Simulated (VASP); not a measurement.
The system is Ge3Cl2.

```
CELL_PARAMETERS angstrom
4.87318 0.00000 0.00000
0.00000 4.87318 0.00000
0.00000 0.00000 4.87318
ATOMIC_POSITIONS crystal
Ge 0.50000 0.00000 0.00000
Ge 0.00000 0.50000 0.00000
Ge 0.00000 0.00000 0.50000
Cl 0.50000 0.50000 0.50000
Cl 0.00000 0.00000 0.00000
```

The cell was generated, and may not be a known phase.

```yaml
Program: VASP 6.6.1
Task: relaxation of cell and atoms
Functional: PBE
Potentials_or_basis: VASP PAW PBE potentials, release 64 (Ge_d, Cl)
Cutoff: 500 eV
k_mesh: 3 × 3 × 3
Occupations: gaussian, width 0.2 eV
Spin: no spin polarisation
```

At the start: pressure 5.4 GPa; volume 23.15 Å³/atom.

Task: How do energy, volume and symmetry change on relaxing?

Result: Over 3 steps the energy falls by 46.9 meV/atom and the volume is 26.33 Å³/atom (+13.8 %); space group Pm-3m (No. 221, to 0.1 Å) before and after.

Step by step:
| step | energy change (eV) | largest force (eV/Å) | pressure (GPa) | volume (Å³) |
| --- | --- | --- | --- | --- |
| 1 | 0.0000 | 0.0000 | 5.40 | 115.73 |
| 2 | -0.2307 | 0.0000 | 0.54 | 129.29 |
| 3 | -0.2344 | 0.0000 | -0.04 | 131.67 |

Final structure:
```yaml
crystal:
  lattice:
    - [5.08734, 0.00000, 0.00000]
    - [0.00000, 5.08734, 0.00000]
    - [0.00000, 0.00000, 5.08734]
  atoms:
    - { symbol: Ge, position: [0.50000, 0.00000, 0.00000] }
    - { symbol: Ge, position: [0.00000, 0.50000, 0.00000] }
    - { symbol: Ge, position: [0.00000, 0.00000, 0.50000] }
    - { symbol: Cl, position: [0.50000, 0.50000, 0.50000] }
    - { symbol: Cl, position: [0.00000, 0.00000, 0.00000] }
```

Caveat: the k points lie up to 0.41 Å⁻¹ apart in the final cell, too coarse for converged energies and pressures of a metal.

Time and hardware: the PBE cell relaxation behind this (5 atoms in its input) took 84 s (wall time) on one MPI rank of Intel Xeon 8481C. Launch command: `mpirun -np 1 vasp_std > vasp.out`. The host was shared, so the time is rough.
